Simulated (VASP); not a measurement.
**Be2S: relaxation of cell and atoms with PBE**

The system is Be2S.

```xyz
6
Lattice="3.3000 0.0000 0.0000 -1.6500 2.8579 0.0000 0.0000 0.0000 7.7000" Properties=species:S:1:pos:R:3 pbc="T T T"
Be    0.0000    1.9053    2.9753
Be    1.6500    0.9526    4.7247
Be    0.0000    1.9053    0.8747
Be    1.6500    0.9526    6.8253
S     0.0000    0.0000    3.8500
S     0.0000    0.0000    0.0000
```

* Program: VASP 6.6.1
* Task: relaxation of cell and atoms
* Functional: PBE
* Potentials or basis: VASP PAW PBE potentials, release 64 (Be, S)
* Cutoff: 600 eV
* k mesh: 6 × 6 × 2
* Occupations: gaussian, width 0.2 eV
* Spin: no spin polarisation
* Dipole correction: no
* Further INCAR settings: ALGO = Normal; EDIFF = 1e-07; IBRION = 2; EDIFFG = -0.08; NSW = 36; ISIF = 3

The relaxed volume is 13.79 Å³/atom and the relaxed cell is a = 3.257 Å, b = 3.257 Å, c = 9.005 Å, α = 90.00°, β = 90.00°, γ = 120.00°. The space group after relaxing (to 0.1 Å) is P6_3/mmc (No. 194) and the energy gained by relaxing is 192.0 meV/atom. The ionic steps are 8. The pressure after relaxing is 0.3 GPa, the largest force after relaxing is 0.044 eV/Å and the band gap on the k mesh is 0.60 eV (least direct gap 0.83 eV).

Forces in eV/Å, atoms in the order of the input:
```
Be   0.000  0.000  0.044
Be   0.000  0.000 -0.044
Be   0.000  0.000 -0.044
Be   0.000  0.000  0.044
S    0.000  0.000  0.000
S    0.000  0.000  0.000
```

Stress tensor (GPa, compression positive):
```
 0.44  0.00  0.00
 0.00  0.44  0.00
 0.00  0.00 -0.08
```

Step by step:
| step | energy change (eV) | largest force (eV/Å) | pressure (GPa) | volume (Å³) |
| --- | --- | --- | --- | --- |
| 1 | 0.0000 | 1.7119 | 11.94 | 72.62 |
| 2 | -0.7230 | 0.3297 | 0.76 | 82.51 |
| 3 | -0.7462 | 0.0544 | -0.84 | 84.83 |
| 4 | -0.9700 | 0.2184 | -1.89 | 86.04 |
| 5 | -1.0176 | 0.0161 | -4.36 | 88.26 |
| 6 | -1.0979 | 0.1580 | -3.12 | 87.23 |
| 7 | -1.1017 | 0.1385 | -3.31 | 87.40 |
| 8 | -1.1518 | 0.0436 | 0.27 | 82.74 |

Final structure:
```
CELL_PARAMETERS angstrom
3.25718 0.00000 0.00000
-1.62859 2.82080 0.00000
0.00000 0.00000 9.00493
ATOMIC_POSITIONS crystal
Be 0.33333 0.66667 0.36612
Be 0.66667 0.33333 0.63388
Be 0.33333 0.66667 0.13388
Be 0.66667 0.33333 0.86612
S 0.00000 0.00000 0.50000
S 0.00000 0.00000 0.00000
```

Levels at points of the mesh, in eV from the valence-band top:
```csv
k point,band 6,band 7,band 8,band 9,band 10,band 11,band 12,band 13,band 14
"(0.00, 0.00, 0.00)",-2.09,-2.09,-2.01,-2.01,-0.04,3.53,3.53,3.75,3.80
"(0.50, 0.00, 0.00)",-4.36,-3.88,-3.73,-1.85,-0.18,0.65,1.28,1.84,2.49
"(0.00, 0.00, 0.50)",-2.05,-2.05,-2.05,-1.74,-1.74,3.79,3.79,3.89,3.89
"(0.50, 0.00, 0.50)",-4.90,-3.81,-3.81,-1.22,-1.22,1.61,1.61,1.83,1.83
```

Run time: 3.4 min on 1 thread of Intel Xeon 8481C (shared host), peak memory 0.21 GiB.

Caveat: a cell axis changed by over 15 % at a fixed basis, so the end point is rough; the relaxation stopped at a loose force limit of 0.08 eV/Å, so its end isn't a converged minimum. A k mesh can miss the band edges.
